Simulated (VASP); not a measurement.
# WSe2 in VASP: single point with PBEsol+D3(BJ)

Aim: the single point of WSe2 with PBEsol+D3(BJ).

Everything below comes from runs of VASP 6.6.1. Logs are shortened: lines on timing, memory, paths and dates and some standing lists are left out, and cuts for length are marked.

## 1. The cell of the first run

The cell holds a slab with vacuum, 3 atoms: a = 3.140 Å, b = 3.140 Å, c = 25.290 Å, α = 90.00°, β = 90.00°, γ = 120.00°.

## 2. Single point, PBEsol+D3(BJ)

File INCAR:

```
PREC = Accurate
ENCUT = 400
EDIFF = 1E-6
ISMEAR = 0
SIGMA = 0.04
LREAL = False
LASPH = True
NELM = 120
ALGO = Normal
ISIF = 2
LWAVE = False
LCHARG = False
LDIPOL = True
IDIPOL = 3
DIPOL = 0.5 0.5 0.652
GGA = PS
IVDW = 12
NBANDS = 20
GGA_COMPAT = False
NELMDL = -8
```

File KPOINTS:

```
regular mesh
0
Gamma
  12 12 1
```

File POSCAR:

```
WSe2
1.0
    1.5699717521      2.7192708412      0.0000000000
   -3.1399435043      0.0000000000      0.0000000000
    0.0000000000      0.0000000000     25.2898154913
Se W
2 1
Direct
    0.3333333333      0.6666666667      0.5828656169
    0.3333333333      0.6666666667      0.7198958853
    1.0000000000      0.0000000000      0.6519853680
```

Potentials or basis: VASP PAW PBE potentials, release 64 (Se, W_sv).

Command:

```console
> cat potpaw_PBE.64/Se/POTCAR potpaw_PBE.64/W_sv/POTCAR > POTCAR
> mpirun -np 1 vasp_std > vasp.out
```

OUTCAR:

```text
PREC = Accurate
   ENCUT = 400
   EDIFF = 1E-6
   ISMEAR = 0
   LREAL = False
   LASPH = True
   NELM = 120
   ISIF = 2
   GGA = PS
   IVDW = 12
   NELMDL = -8
 IVDW          = 12

 ion  position               nearest neighbor table
   1  0.333  0.667  0.583-   3 2.52   3 2.52   3 2.52
   2  0.333  0.667  0.720-   3 2.50   3 2.50   3 2.50
   3  0.000  0.000  0.652-   2 2.50   2 2.50   2 2.50   1 2.52   1 2.52   1 2.52

  LATTYP: Found a hexagonal cell.
 ALAT       =     3.1399435043
 C/A-ratio  =     8.0542262804

  Lattice vectors:

 A1 = (   1.5699717521,   2.7192708412,   0.0000000000)
 A2 = (  -3.1399435043,   0.0000000000,   0.0000000000)
 A3 = (   0.0000000000,   0.0000000000,  25.2898154913)

Analysis of symmetry for initial positions (statically):
=====================================================================
 Subroutine PRICEL returns:
 Original cell was already a primitive cell.

 Routine SETGRP: Setting up the symmetry group for a
 hexagonal supercell.

 Subroutine GETGRP returns: Found  6 space group operations
 (whereof  6 operations were pure point group operations)
 out of a pool of 24 trial point group operations.

The static configuration has the point symmetry C_3v.

Analysis of symmetry for dynamics (positions and initial velocities):
=====================================================================
 Subroutine PRICEL returns:
 Original cell was already a primitive cell.

 Routine SETGRP: Setting up the symmetry group for a
 hexagonal supercell.

 Subroutine GETGRP returns: Found  6 space group operations
 (whereof  6 operations were pure point group operations)
 out of a pool of 24 trial point group operations.

The dynamic configuration has the point symmetry C_3v.

 Subroutine INISYM returns: Found  6 space group operations
 (whereof  6 operations are pure point group operations),
 and found     1 'primitive' translations

----------------------------------------------------------------------------------------

                                     Primitive cell

  volume of cell :     215.9335

  direct lattice vectors                    reciprocal lattice vectors
     1.569971752  2.719270841  0.000000000     0.000000000  0.367745642  0.000000000
    -3.139943504  0.000000000  0.000000000    -0.318477068  0.183872821  0.000000000
     0.000000000  0.000000000 25.289815491     0.000000000  0.000000000  0.039541609

  length of vectors
     3.139943504  3.139943504 25.289815491     0.367745642  0.367745642  0.039541609

  position of ions in fractional coordinates (direct lattice)
     0.333333333  0.666666667  0.582865617
     0.333333333  0.666666667  0.719895885
     0.000000000  0.000000000  0.651985368

  ion indices of the primitive-cell ions
   primitive index   ion index
                 1           1
                 2           2
                 3           3

----------------------------------------------------------------------------------------

 KPOINTS: regular mesh

Automatic generation of k-mesh.
 Grid dimensions read from file:
 generate k-points for:   12   12    1

 Generating k-lattice:

  Cartesian coordinates                     Fractional coordinates (reciprocal lattice)
     0.000000000  0.030645470  0.000000000     0.083333333  0.000000000  0.000000000
    -0.026539756  0.015322735  0.000000000     0.000000000  0.083333333  0.000000000
     0.000000000  0.000000000  0.039541609     0.000000000  0.000000000  1.000000000

  Length of vectors
     0.030645470  0.030645470  0.039541609

  Shift w.r.t. Gamma in fractional coordinates (k-lattice)
     0.000000000  0.000000000  0.000000000

 Subroutine IBZKPT returns following result:
 ===========================================

 Found     19 irreducible k-points:

 Following reciprocal coordinates:
            Coordinates               Weight
  0.000000  0.000000  0.000000      1.000000
  0.083333  0.000000  0.000000      6.000000
  0.166667  0.000000  0.000000      6.000000
  0.250000  0.000000  0.000000      6.000000
  0.333333  0.000000  0.000000      6.000000
  0.416667  0.000000  0.000000      6.000000
[... 11 lines left out ...]
  0.333333  0.250000  0.000000     12.000000
  0.333333  0.333333  0.000000      2.000000
   k-points           NKPTS =     19   k-points in BZ     NKDIM =     19   number of bands    NBANDS=     20
   number of dos      NEDOS =    301   number of ions     NIONS =      3
   total plane-waves  NPLWV =  67200
   dimension x,y,z NGX =    20 NGY =   20 NGZ =  168
   dimension x,y,z NGXF=    40 NGYF=   40 NGZF=  336
   ions per type =               2   1
   NGX,Y,Z   is equivalent  to a cutoff of  10.59, 10.59, 11.04 a.u.
   NGXF,Y,Z  is equivalent  to a cutoff of  21.18, 21.18, 22.09 a.u.
 SYSTEM =  unknown system
   PREC   = accura    normal or accurate (medium, high low for compatibility)
   ISTART =      0    job   : 0-new  1-cont  2-samecut
   ICHARG =      2    charge: 1-file 2-atom 10-const
   ISPIN  =      1    spin polarized calculation?
   LNONCOLLINEAR =      F non collinear calculations
   LSORBIT =      F    spin-orbit coupling
   LASPH  =      T    aspherical Exc in radial PAW
   ENCUT  =  400.0 eV  29.40 Ry    5.42 a.u.   5.12  5.12 41.24*2*pi/ulx,y,z
   NELM   =    120;   NELMIN=  2; NELMDL= -8     # of ELM steps
   EDIFF  = 0.1E-05   stopping-criterion for ELM
   LREAL  =      F    real-space projection
   EDIFFG = 0.1E-04   stopping-criterion for IOM
   NSW    =      0    number of steps for IOM
   IBRION =     -1    ionic relax: 0-MD 1-quasi-New 2-CG
   NFREE  =      0    steps in history (QN), initial steepest desc. (CG)
   ISIF   =      2    stress and relaxation
   ISYM   =      2    0-nonsym 1-usesym 2-fastsym
   POTIM  = 0.5000    time-step for ionic-motion
   TEBEG  =    0.0;   TEEND  =   0.0 temperature during run
   PSTRESS=    0.0 pullay stress
   NELECT =      26.0000    total number of electrons
   NUPDOWN=      -1.0000    fix difference up-down
   EMIN   =  10.00;   EMAX   =-10.00  energy-range for DOS
   EFERMI =   0.00;   METHOD = LEGACY
   ISMEAR =     0;   SIGMA  =   0.04  broadening in eV -4-tet -1-fermi 0-gaus
   EFERMI_NEDOS =   21; number of points for ismear=-14 and -15
   IALGO  =     38    algorithm
   IMIX   =      4    mixing-type and parameters
     AMIX     =   0.40;   BMIX     =  1.00
     AMIX_MAG =   1.60;   BMIX_MAG =  1.00
  volume/ion in A,a.u.               =      71.98       485.73
  Fermi-wavevector in a.u.,A,eV,Ry     =   0.808399  1.527653  8.891537  0.653510
  Thomas-Fermi vector in A             =   1.917198
   LORBIT       =      0    0 simple, 1 ext, 2 COOP (PROOUT), +10 PAW based schemes
   GGA     = PS    functional components
   LHFCALC =     F    Hartree Fock is set to
   AEXX    =    0.0000 exact exchange contribution
   IVDW    =    12    specifies the selected vdW correction
   LEPSILON=     F    determine dielectric tensor
   LRPA    =     F    only Hartree local field effects (RPA)
 non-spin polarized calculation
 Gauss-broadening in eV      SIGMA  =   0.04
  energy-cutoff  :      400.00
  volume of cell :      215.93
 maximum number of plane-waves:      3943
   NGX = 11   NGY = 11   NGZ = 83

 dipolmoment           0.000000      0.000000     -0.000481 electrons x Angstroem

 number of electron      25.9999999 magnetization

 dipolmoment           0.000000      0.000000      0.001197 electrons x Angstroem

 Free energy of the ion-electron system (eV)
  ---------------------------------------------------
  ext. energy  EPLUGINS =         0.00000000
  ---------------------------------------------------
  free energy    TOTEN  =       -23.07104591 eV

  energy without entropy =      -23.07104591  energy(sigma->0) =      -23.07104591

 E-fermi :  -1.7512     XC(G=0):  -3.3631

 val. band max:       -1.9538202702   @ k =   0.3333   0.3333   0.0000
 cond. band min:      -0.5331538544   @ k =   0.1667   0.1667   0.0000
 fundamental gap:      1.4206664158
 Fermi energy:        -1.7512494143

 k-point     1 :       0.0000    0.0000    0.0000
  band No.  band energies     occupation
      1     -75.7333      2.00000
      2     -40.0977      2.00000
      3     -39.7894      2.00000
      4     -39.7894      2.00000
      5     -17.2275      2.00000
      6     -16.0099      2.00000
[... 12 lines left out ...]
     19       2.7124      0.00000
     20       3.1598      0.00000

 k-point     2 :       0.0833    0.0000    0.0000
  band No.  band energies     occupation
      1     -75.7319      2.00000
      2     -40.0927      2.00000
      3     -39.8154      2.00000
      4     -39.7955      2.00000
      5     -17.1020      2.00000
      6     -15.9390      2.00000
[... 12 lines left out ...]
     19       2.8716      0.00000
     20       3.3298      0.00000

 k-point     3 :       0.1667    0.0000    0.0000
  band No.  band energies     occupation
      1     -75.7282      2.00000
      2     -40.0792      2.00000
      3     -39.8859      2.00000
      4     -39.8119      2.00000
      5     -16.7396      2.00000
      6     -15.7344      2.00000
[... 12 lines left out ...]
     19       3.3144      0.00000
     20       3.7567      0.00000

 k-point     4 :       0.2500    0.0000    0.0000
  band No.  band energies     occupation
      1     -75.7231      2.00000
      2     -40.0607      2.00000
      3     -39.9809      2.00000
      4     -39.8342      2.00000
      5     -16.1854      2.00000
      6     -15.4235      2.00000
[... 314 lines left out ...]
 k-point    18 :       0.3333    0.2500    0.0000
  band No.  band energies     occupation
      1     -75.7110      2.00000
      2     -40.1008      2.00000
      3     -40.0168      2.00000
      4     -39.9891      2.00000
      5     -14.4626      2.00000
      6     -14.3771      2.00000
[... 12 lines left out ...]
     19       5.5124      0.00000
     20       6.5696      0.00000

 k-point    19 :       0.3333    0.3333    0.0000
  band No.  band energies     occupation
      1     -75.7104      2.00000
      2     -40.0686      2.00000
      3     -40.0372      2.00000
      4     -40.0143      2.00000
      5     -14.3818      2.00000
      6     -14.2583      2.00000
[... 12 lines left out ...]
     19       5.0466      0.00000
     20       6.7516      0.00000

------------------------ aborting loop because EDIFF is reached ----------------------------------------

 vacuum level on the upper side and lower side of the slab       (xc-potential included)         0.005        -0.020

 Edisp (eV)   -0.92757

 E8    (eV) :    -0.6468

  FORCE on cell =-STRESS in cart. coord.  units (eV):
  Direction    XX          YY          ZZ          XY          YZ          ZX
  --------------------------------------------------------------------------------------
  -------------------------------------------------------------------------------------
  Total       2.86850     2.86850    -0.53532    -0.00000     0.00000     0.00000
  in kB      21.28362    21.28362    -3.97196    -0.00000     0.00000     0.00000
  external pressure =       12.87 kB  Pullay stress =        0.00 kB

 VOLUME and BASIS-vectors are now :
 -----------------------------------------------------------------------------
  energy-cutoff  :      400.00
  volume of cell :      215.93
      direct lattice vectors                 reciprocal lattice vectors
     1.569971752  2.719270841  0.000000000     0.000000000  0.367745642  0.000000000
    -3.139943504  0.000000000  0.000000000    -0.318477068  0.183872821  0.000000000
     0.000000000  0.000000000 25.289815491     0.000000000  0.000000000  0.039541609

 POSITION                                       TOTAL-FORCE (eV/Angst)
 -----------------------------------------------------------------------------------
     -1.56997      0.90642     14.74056        -0.000000     -0.000000      0.380423
     -1.56997      0.90642     18.20603         0.000000      0.000000      0.094152
      0.00000      0.00000     16.48859        -0.000000     -0.000000     -0.474574
 -----------------------------------------------------------------------------------
    total drift:                                0.000001      0.000001     -0.000037

  FREE ENERGIE OF THE ION-ELECTRON SYSTEM (eV)
  ---------------------------------------------------
  free  energy   TOTEN  =       -23.9986183338 eV

  energy  without entropy=      -23.9986183338  energy(sigma->0) =      -23.99861833

 vacuum level on the upper side and lower side of the slab         3.051         3.024
```

Run time: 56 s. Hardware: 1 thread of Intel Xeon Platinum 8488C (Sapphire Rapids), shared host; peak memory 0.26 GiB.

What came out:

- Free energy: -23.9986 eV
- Largest force: 0.475 eV/Å
- Band gap on the k mesh: 1.42 eV (least direct gap 2.10 eV)
- Dispersion energy per atom: -0.309 eV

Forces on the atoms (eV/Å):
```
Se   0.000  0.000  0.380
Se   0.000  0.000  0.094
W    0.000  0.000 -0.475
```

Caveat: the PAW data sets were made with another functional, which shifts forces and pressure a little; spin-orbit coupling is left out, which moves the levels of the heavy elements.
